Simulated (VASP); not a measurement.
# PbS: single point with LDA

Crystal: PbS.

```
Pb S
1.0
     0.00000    2.89392    2.89392
     2.89392    0.00000    2.89392
     2.89392    2.89392    0.00000
Pb S
1 1
Direct
  0.00000 0.00000 0.00000
  0.50000 0.50000 0.50000
```

This cell differs from its parent crystal: strained cell.

* Program: VASP 6.6.1
* Task: single point
* Functional: LDA
* Potentials or basis: VASP PAW LDA potentials, release 64 (Pb_d, S)
* Cutoff: 500 eV
* k mesh: 10 × 10 × 10
* Occupations: gaussian, width 0.01 eV
* Spin: no spin polarisation

The pressure is 2.0 GPa. The band gap on the k mesh is 0.09 eV.

Levels at points of the mesh, in eV from the valence-band top:
```
           k point  band 6  band 7  band 8  band 9  band 10  band 11  band 12  band 13  band 14  band 15
(0.00, 0.00, 0.00)  -14.28   -5.95   -2.55   -2.55    -2.55     5.28     5.28     5.28     6.44     6.44
(0.50, 0.00, 0.00)  -12.80   -9.41   -2.08   -2.08     0.00     0.09     1.65     1.65     8.55     9.94
(0.50, 0.50, 0.00)  -12.22   -7.42   -5.93   -3.98    -3.98     3.39     5.70     5.83     5.83    11.24
```

Run time: 55 s on 1 thread of Intel Xeon 8481C (shared host), peak memory 0.17 GiB.

Caveat: the cell differs from its parent crystal (strained cell); spin-orbit coupling is left out, which moves the levels of the heavy elements. A k mesh can miss the band edges.
